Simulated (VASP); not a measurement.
# BaAs (Pm-3m) in VASP: further runs, part 2 of 2

VASP 6.6.1. Earlier steps stand in the parts before.

### 3 Single point, PBE

This run uses another cell than the first one, of 32.41 Å³/atom.

INCAR

```
PREC     = Accurate       # precision mode
ENCUT    = 520            # plane-wave cutoff, eV
EDIFF    = 1E-6           # SCF threshold, eV
ISMEAR   = 0              # smearing method
SIGMA    = 0.1            # smearing width, eV
LREAL    = F              # projectors in reciprocal space
LASPH    = T              # aspherical terms in the spheres
NELM     = 80             # most SCF steps
ALGO     = Normal         # electronic algorithm
ISIF     = 2              # what is computed and relaxed
LWAVE    = F              # write WAVECAR
LCHARG   = T              # write CHGCAR
GGA      = PE             # functional
LELF     = T              # ELF
LVHAR    = T            
NBANDS   = 14             # bands
```

KPOINTS

```
Automatic mesh
0
Gamma
  14 14 14
```

POSCAR

```
BaAs
1.0
    4.0171727347      0.0000000000      0.0000000000
    0.0000000000      4.0171727347      0.0000000000
    0.0000000000      0.0000000000      4.0171727347
Ba As
1 1
Direct
    0.0000000000      0.0000000000      0.0000000000
    0.5000000000      0.5000000000      0.5000000000
```

Potentials or basis: VASP PAW PBE potentials, release 64 (Ba_sv, As).

Command:

```console
cat potpaw_PBE.64/Ba_sv/POTCAR potpaw_PBE.64/As/POTCAR > POTCAR
mpirun -np 1 vasp_std > vasp.out
```

OUTCAR:

```text
PREC = Accurate
   ENCUT = 520
   EDIFF = 1E-6
   ISMEAR = 0
   LREAL = F
   LASPH = T
   NELM = 80
   ISIF = 2
   GGA = PE

 ion  position               nearest neighbor table
   1  0.000  0.000  0.000-   2 3.48   2 3.48   2 3.48   2 3.48   2 3.48   2 3.48   2 3.48   2 3.48

   2  0.500  0.500  0.500-   1 3.48   1 3.48   1 3.48   1 3.48   1 3.48   1 3.48   1 3.48   1 3.48

  LATTYP: Found a simple cubic cell.
 ALAT       =     4.0171727347

  Lattice vectors:

 A1 = (   4.0171727347,   0.0000000000,   0.0000000000)
 A2 = (   0.0000000000,   4.0171727347,   0.0000000000)
 A3 = (   0.0000000000,   0.0000000000,   4.0171727347)

Analysis of symmetry for initial positions (statically):
=====================================================================
 Subroutine PRICEL returns:
 Original cell was already a primitive cell.

 Routine SETGRP: Setting up the symmetry group for a
 simple cubic supercell.

 Subroutine GETGRP returns: Found 48 space group operations
 (whereof 48 operations were pure point group operations)
 out of a pool of 48 trial point group operations.

The static configuration has the point symmetry O_h .

Analysis of symmetry for dynamics (positions and initial velocities):
=====================================================================
 Subroutine PRICEL returns:
 Original cell was already a primitive cell.

 Routine SETGRP: Setting up the symmetry group for a
 simple cubic supercell.

 Subroutine GETGRP returns: Found 48 space group operations
 (whereof 48 operations were pure point group operations)
 out of a pool of 48 trial point group operations.

The dynamic configuration has the point symmetry O_h .

 Subroutine INISYM returns: Found 48 space group operations
 (whereof 48 operations are pure point group operations),
 and found     1 'primitive' translations

----------------------------------------------------------------------------------------

[... 122 lines left out ...]
   LRPA    =     F    only Hartree local field effects (RPA)
 non-spin polarized calculation
 Gauss-broadening in eV      SIGMA  =   0.10
  energy-cutoff  :      520.00
  volume of cell :       64.83
 maximum number of plane-waves:      1775
 NGX is ok and might be reduce to    30

 number of electron      15.0000000 magnetization

 Free energy of the ion-electron system (eV)
  ---------------------------------------------------
  ext. energy  EPLUGINS =         0.00000000
  ---------------------------------------------------
  free energy    TOTEN  =        -8.13460070 eV

  energy without entropy =       -8.11676983  energy(sigma->0) =       -8.12568526

 E-fermi :   2.8717     XC(G=0):  -9.1235

 val. band max:        2.8481610005   @ k =   0.3571   0.0714   0.0714
 cond. band min:       2.8762355174   @ k =   0.0714   0.0714   0.0000
 fundamental gap:      0.0280745169
 Fermi energy:         2.8717436457

 k-point     1 :       0.0000    0.0000    0.0000
  band No.  band energies     occupation
      1     -24.7445      2.00000
      2      -9.6993      2.00000
      3      -9.6993      2.00000
      4      -9.6993      2.00000
      5      -7.0498      2.00000
      6       3.4391      0.00000
      7       3.4391      0.00000
      8       3.4391      0.00000
      9       3.7862      0.00000
     10       3.7862      0.00000
     11       6.1441      0.00000
     12       8.3687      0.00000
     13       8.3687      0.00000
     14       8.3687      0.00000
[... 377 lines left out ...]
      1     -24.6802      2.00000
      2     -10.3641      2.00000
      3      -9.9235      2.00000
      4      -9.6036      2.00000
      5      -6.2348      2.00000
      6       0.7718      2.00000
      7       2.1547      2.00000
      8       3.0355      0.02057
      9       5.0387      0.00000
     10       6.8839      0.00000
     11       7.2779      0.00000
     12       7.6106      0.00000
     13       8.7666      0.00000
     14      10.0964      0.00000

 [... further k-points ...]

------------------------ aborting loop because EDIFF is reached ----------------------------------------

  FORCE on cell =-STRESS in cart. coord.  units (eV):
  Direction    XX          YY          ZZ          XY          YZ          ZX
  --------------------------------------------------------------------------------------
  -------------------------------------------------------------------------------------
  Total        0.2307519      0.2307519      0.2307519      0.0000000      0.0000000      0.0000000
  in kB        5.7028808      5.7028808      5.7028808      0.0000000      0.0000000      0.0000000
  external PRESSURE =       5.7028808 kB  Pullay stress =       0.0000000 kB

 VOLUME and BASIS-vectors are now :
 -----------------------------------------------------------------------------
  energy-cutoff  :      520.00
  volume of cell :       64.83
      direct lattice vectors                 reciprocal lattice vectors
     4.017172735  0.000000000  0.000000000     0.248931292  0.000000000  0.000000000
     0.000000000  4.017172735  0.000000000     0.000000000  0.248931292  0.000000000
     0.000000000  0.000000000  4.017172735     0.000000000  0.000000000  0.248931292

 POSITION                                       TOTAL-FORCE (eV/Angst)
 -----------------------------------------------------------------------------------
      0.00000      0.00000      0.00000         0.000000      0.000000      0.000000
      2.00859      2.00859      2.00859         0.000000      0.000000      0.000000
 -----------------------------------------------------------------------------------
    total drift:                                0.000000     -0.000000     -0.000000

  FREE ENERGIE OF THE ION-ELECTRON SYSTEM (eV)
  ---------------------------------------------------
  free  energy   TOTEN  =        -8.1346007018 eV

  energy  without entropy=       -8.1167698262  energy(sigma->0) =       -8.12568526
```

OSZICAR:

```text
N       E                     dE             d eps       ncg     rms          rms(c)
DAV:   1     0.721073746146E+02    0.72107E+02   -0.61180E+03  3360   0.893E+02
DAV:   2    -0.421811431013E+01   -0.76325E+02   -0.71027E+02  4418   0.161E+02
DAV:   3    -0.812108252905E+01   -0.39030E+01   -0.38581E+01  4746   0.369E+01
DAV:   4    -0.819982911838E+01   -0.78747E-01   -0.78713E-01  3974   0.506E+00
DAV:   5    -0.820201658531E+01   -0.21875E-02   -0.21874E-02  4592   0.654E-01    0.346E+00
DAV:   6    -0.813808468372E+01    0.63932E-01   -0.61916E-02  4244   0.167E+00    0.214E+00
DAV:   7    -0.813297086192E+01    0.51138E-02   -0.63507E-02  4596   0.175E+00    0.414E-01
DAV:   8    -0.813426818400E+01   -0.12973E-02   -0.80215E-03  3662   0.588E-01    0.107E-01
DAV:   9    -0.813458742254E+01   -0.31924E-03   -0.58949E-04  4340   0.209E-01    0.433E-02
DAV:  10    -0.813460143210E+01   -0.14010E-04   -0.99251E-05  3860   0.831E-02    0.138E-02
DAV:  11    -0.813460201324E+01   -0.58113E-06   -0.28956E-05  4390   0.297E-02    0.727E-03
DAV:  12    -0.813460037368E+01    0.16396E-05   -0.24766E-06  4128   0.106E-02    0.170E-03
DAV:  13    -0.813460070177E+01   -0.32809E-06   -0.17548E-07  2052   0.254E-03
   1 F= -.81346007E+01 E0= -.81256853E+01  d E =-.178309E-01
```

It took 35 s on 1 thread of Intel Xeon 8481C, shared host; peak memory 0.26 GiB.

Results:

| Item | Value |
| --- | --- |
| Free energy | -8.1346 eV |
| Pressure | 0.6 GPa |
| Band gap on the k mesh | zero (an odd number of electrons rules out a gap without spin polarisation) |

Levels at points of the mesh, in eV from the Fermi level:
| k point | band 5 | band 6 | band 7 | band 8 | band 9 | band 10 | band 11 | band 12 |
| --- | --- | --- | --- | --- | --- | --- | --- | --- |
| (0.00, 0.00, 0.00) | -9.92 | 0.57 | 0.57 | 0.57 | 0.91 | 0.91 | 3.27 | 5.50 |
| (0.50, 0.00, 0.00) | -8.88 | -2.94 | -0.20 | -0.20 | 1.84 | 5.57 | 5.88 | 6.03 |
| (0.50, 0.50, 0.00) | -9.30 | -1.21 | -1.21 | 0.89 | 1.42 | 2.98 | 3.52 | 3.52 |
| (0.50, 0.50, 0.50) | -8.81 | -2.57 | -2.57 | -2.57 | 6.19 | 6.19 | 6.19 | 7.46 |

Caveat: spin-orbit coupling is left out, which moves the levels of the heavy elements; an odd number of electrons without spin polarisation forces a metal; a magnetic or distorted state may lie lower.

### 4 Relaxation of cell and atoms, PBE

INCAR

```
ALGO = Normal
EDIFF = 1E-6
EDIFFG = -0.01
ENCUT = 600
GGA = PE
IBRION = 2
ISIF = 3
ISMEAR = 0
LASPH = True
LCHARG = False
LREAL = False
LWAVE = False
NELM = 100
NSW = 100
PREC = Accurate
SIGMA = 0.1
```

KPOINTS

```
k-points
0
Gamma
  14 14 14
```

POSCAR

```
BaAs
1.0
    4.0245855900      0.0000000000      0.0000000000
    0.0000000000      4.0245855900      0.0000000000
    0.0000000000      0.0000000000      4.0245855900
Ba As
1 1
Direct
    0.0000000000      0.0000000000      0.0000000000
    0.5000000000      0.5000000000      0.5000000000
```

Potentials or basis: VASP PAW PBE potentials, release 64 (Ba_sv, As).

Command:

```console
cat potpaw_PBE.64/Ba_sv/POTCAR potpaw_PBE.64/As/POTCAR > POTCAR
mpirun -np 1 vasp_std > vasp.out
```

OUTCAR:

```text
EDIFF = 1E-6
   EDIFFG = -0.01
   ENCUT = 600
   GGA = PE
   IBRION = 2
   ISIF = 3
   ISMEAR = 0
   LASPH = True
   LREAL = False
   NELM = 100
   NSW = 100
   PREC = Accurate

 ion  position               nearest neighbor table
   1  0.000  0.000  0.000-   2 3.49   2 3.49   2 3.49   2 3.49   2 3.49   2 3.49   2 3.49   2 3.49

   2  0.500  0.500  0.500-   1 3.49   1 3.49   1 3.49   1 3.49   1 3.49   1 3.49   1 3.49   1 3.49

  LATTYP: Found a simple cubic cell.
 ALAT       =     4.0245855900

  Lattice vectors:

 A1 = (   4.0245855900,   0.0000000000,   0.0000000000)
 A2 = (   0.0000000000,   4.0245855900,   0.0000000000)
 A3 = (   0.0000000000,   0.0000000000,   4.0245855900)

Analysis of symmetry for initial positions (statically):
=====================================================================
 Subroutine PRICEL returns:
 Original cell was already a primitive cell.

 Routine SETGRP: Setting up the symmetry group for a
 simple cubic supercell.

 Subroutine GETGRP returns: Found 48 space group operations
 (whereof 48 operations were pure point group operations)
 out of a pool of 48 trial point group operations.

The static configuration has the point symmetry O_h .

Analysis of symmetry for dynamics (positions and initial velocities):
=====================================================================
 Subroutine PRICEL returns:
 Original cell was already a primitive cell.

 Routine SETGRP: Setting up the symmetry group for a
 simple cubic supercell.

 Subroutine GETGRP returns: Found 48 space group operations
 (whereof 48 operations were pure point group operations)
 out of a pool of 48 trial point group operations.

The dynamic configuration has the point symmetry O_h .

 Subroutine INISYM returns: Found 48 space group operations
 (whereof 48 operations are pure point group operations),
 and found     1 'primitive' translations

[... 172 lines left out ...]
  ---------------------------------------------------
  free  energy   TOTEN  =        -8.1358473894 eV

  energy  without entropy=       -8.1179511737  energy(sigma->0) =       -8.12689928

--------------------------------------- Ionic step        2  -------------------------------------------

 number of electron      15.0000000 magnetization

 Free energy of the ion-electron system (eV)
  ---------------------------------------------------
  ext. energy  EPLUGINS =         0.00000000
  ---------------------------------------------------
  free energy    TOTEN  =        -8.13659783 eV

  energy without entropy =       -8.11857862  energy(sigma->0) =       -8.12758823

 E-fermi :   2.7757     XC(G=0):  -9.0564

 val. band max:        2.7733666868   @ k =   0.0714   0.0714   0.0000
 cond. band min:       2.7855017162   @ k =   0.5000   0.1429   0.0714
 fundamental gap:      0.0121350294
 Fermi energy:         2.7757321737

 k-point     1 :       0.0000    0.0000    0.0000
  band No.  band energies     occupation
      1     -24.8696      2.00000
      2      -9.8319      2.00000
      3      -9.8319      2.00000
      4      -9.8319      2.00000
      5      -7.1062      2.00000
      6       3.3255      0.00000
      7       3.3255      0.00000
      8       3.3255      0.00000
      9       3.7177      0.00000
     10       3.7177      0.00000
     11       5.9292      0.00000
[... 309 lines left out ...]
 k-point    24 :       0.3571    0.2143    0.0000
  band No.  band energies     occupation
      1     -24.8097      2.00000
      2     -10.4591      2.00000
      3     -10.0444      2.00000
      4      -9.7418      2.00000
      5      -6.3287      2.00000
      6       0.7020      2.00000
      7       2.0668      2.00000
      8       2.9430      0.01799
      9       4.9393      0.00000
     10       6.7278      0.00000
     11       7.1501      0.00000

 [... further k-points ...]

------------------------ aborting loop because EDIFF is reached ----------------------------------------

  FORCE on cell =-STRESS in cart. coord.  units (eV):
  Direction    XX          YY          ZZ          XY          YZ          ZX
  --------------------------------------------------------------------------------------
  -------------------------------------------------------------------------------------
  Total       -0.0083559     -0.0083559     -0.0083559      0.0000000      0.0000000     -0.0000000
  in kB       -0.2031784     -0.2031784     -0.2031784      0.0000000      0.0000000     -0.0000000
  external PRESSURE =      -0.2031784 kB  Pullay stress =       0.0000000 kB

 VOLUME and BASIS-vectors are now :
 -----------------------------------------------------------------------------
  energy-cutoff  :      600.00
  volume of cell :       65.89
      direct lattice vectors                 reciprocal lattice vectors
     4.039013551 -0.000000000  0.000000000     0.247585205 -0.000000000  0.000000000
     0.000000000  4.039013551  0.000000000     0.000000000  0.247585205  0.000000000
    -0.000000000 -0.000000000  4.039013551    -0.000000000 -0.000000000  0.247585205

 POSITION                                       TOTAL-FORCE (eV/Angst)
 -----------------------------------------------------------------------------------
      0.00000      0.00000      0.00000         0.000000      0.000000      0.000000
      2.01951      2.01951      2.01951        -0.000000     -0.000000      0.000000
 -----------------------------------------------------------------------------------
    total drift:                                0.000000      0.000000     -0.000000

  FREE ENERGIE OF THE ION-ELECTRON SYSTEM (eV)
  ---------------------------------------------------
  free  energy   TOTEN  =        -8.1365978298 eV

  energy  without entropy=       -8.1185786250  energy(sigma->0) =       -8.12758823

 reached required accuracy - stopping structural energy minimisation
```

CONTCAR:

```text
BaAs
   1.00000000000000
     4.0390135508727321   -0.0000000000000000    0.0000000000000000
     0.0000000000000000    4.0390135508727321    0.0000000000000000
    -0.0000000000000000   -0.0000000000000000    4.0390135508727321
  Ba              As
     1     1
Direct
     0.0000000000000000    0.0000000000000000    0.0000000000000000
     0.5000000000000000    0.5000000000000000    0.5000000000000000

  0.00000000E+00  0.00000000E+00  0.00000000E+00
  0.00000000E+00  0.00000000E+00  0.00000000E+00
```

Wall time 37 s (1 thread of Intel Xeon 8481C, shared host); peak memory 0.29 GiB.

What came out:

```
Free energy                           : -8.1366 eV
Relaxed volume                        : 32.95 Å³/atom
Relaxed cell                          : a = 4.039 Å, b = 4.039 Å, c = 4.039 Å, α = 90.00°, β = 90.00°, γ = 90.00°
Space group after relaxing (to 0.1 Å) : Pm-3m (No. 221)
Energy gained by relaxing             : 0.4 meV/atom
Ionic steps                           : 2
Pressure after relaxing               : 0.0 GPa
Band gap on the k mesh                : zero (an odd number of electrons rules out a gap without spin polarisation)
```

The path:
```
step  energy change (eV)  largest force (eV/Å)  pressure (GPa)  volume (Å³)
   1              0.0000                0.0000            0.37        65.19
   2             -0.0008                0.0000           -0.02        65.89
```

Final structure:
```yaml
crystal:
  lattice:
    - [4.03901, 0.00000, 0.00000]
    - [0.00000, 4.03901, 0.00000]
    - [0.00000, 0.00000, 4.03901]
  atoms:
    - { symbol: Ba, position: [0.00000, 0.00000, 0.00000] }
    - { symbol: As, position: [0.50000, 0.50000, 0.50000] }
```

Caveat: spin-orbit coupling is left out, which moves the levels of the heavy elements; an odd number of electrons without spin polarisation forces a metal; a magnetic or distorted state may lie lower.

### 5 Summary

```tsv
task	cell	k mesh	cutoff (eV)	gap on the mesh (eV)	pressure (GPa)
single point	a = 4.025 Å, 2 atoms	4 × 4 × 4	520	none	0.6
single point	a = 4.017 Å, 2 atoms	14 × 14 × 14	520	none	0.6
relaxation of cell and atoms	relaxed from a = 4.025 Å, 2 atoms	14 × 14 × 14	600	none	0.0
```

Alike in all rows: level PBE; potentials or basis VASP PAW PBE potentials, release 64 (Ba_sv, As); no spin polarisation; smearing gaussian 0.1 eV.

Caveats: some runs use coarse meshes; spin-orbit coupling is left out, which moves the levels of the heavy elements; an odd number of electrons without spin polarisation forces a metal; a magnetic or distorted state may lie lower.

Absolute energies hang on the potentials; compare differences alone.

The gap in the log of VASP goes by the Fermi energy; the results here count the filled bands.